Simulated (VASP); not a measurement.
**WSe2: single point with PBEsol+D3(BJ)**

WSe2, a slab with vacuum:

```
W Se
1.0
     3.31794    0.00000    0.00000
    -1.65897    2.87342    0.00000
     0.00000    0.00000   16.65814
W Se
1 2
Direct
  0.97363 0.97363 0.00000
  0.33333 0.66667 0.09979
  0.33333 0.66667 0.90021
```

This cell differs from its parent crystal: all W atoms moved +0.087 Å, as atom 1 towards its neighbour atom 1 (W) at 3.318 Å.

```
Program             : VASP 6.6.1
Task                : single point
Functional          : PBEsol
Dispersion          : D3(BJ)
Potentials or basis : VASP PAW PBE potentials, release 64 (W_sv, Se)
Cutoff              : 520 eV
k mesh              : 12 × 12 × 2
Occupations         : gaussian, width 0.05 eV
Spin                : no spin polarisation
```

```json
{
  "Largest force": "1.597 eV/Å",
  "Band gap on the k mesh": "1.51 eV",
  "Dispersion energy per atom": "-0.280 eV"
}
```

Forces on the atoms (eV/Å):
```
W    0.833  1.363  0.000
Se  -0.416 -0.682 -0.050
Se  -0.416 -0.682  0.050
```

Levels at points of the mesh, in eV from the valence-band top:
| k point | band 10 | band 11 | band 12 | band 13 | band 14 | band 15 | band 16 | band 17 |
| --- | --- | --- | --- | --- | --- | --- | --- | --- |
| (0.00, 0.00, 0.00) | -2.12 | -1.60 | -0.91 | -0.28 | 2.50 | 2.90 | 3.27 | 3.34 |
| (0.50, 0.00, 0.00) | -2.91 | -2.21 | -1.20 | -0.83 | 2.28 | 2.73 | 3.83 | 4.37 |
| (0.00, 0.50, 0.00) | -3.15 | -1.93 | -1.11 | -0.75 | 2.38 | 2.73 | 3.44 | 4.28 |
| (0.50, 0.50, 0.00) | -3.02 | -2.06 | -1.29 | -0.64 | 2.32 | 2.74 | 3.49 | 4.33 |
| (0.00, 0.00, 0.50) | -2.12 | -1.60 | -0.91 | -0.28 | 2.50 | 2.90 | 3.27 | 3.34 |
| (0.50, 0.00, 0.50) | -2.91 | -2.21 | -1.20 | -0.83 | 2.28 | 2.73 | 3.83 | 4.37 |
| (0.00, 0.50, 0.50) | -3.15 | -1.93 | -1.11 | -0.75 | 2.38 | 2.73 | 3.44 | 4.28 |
| (0.50, 0.50, 0.50) | -3.02 | -2.06 | -1.29 | -0.64 | 2.32 | 2.74 | 3.49 | 4.33 |

Wall time 21 min on 1 thread of Intel Xeon 8259CL, on a shared host, peak memory 0.64 GiB.

Caveat: the cell differs from its parent crystal (all W atoms moved +0.087 Å, as atom 1 towards its neighbour atom 1 (W) at 3.318 Å); there is no dipole correction, which matters where the two faces differ; the PAW data sets were made with another functional, which shifts forces and pressure a little; spin-orbit coupling is left out, which moves the levels of the heavy elements.
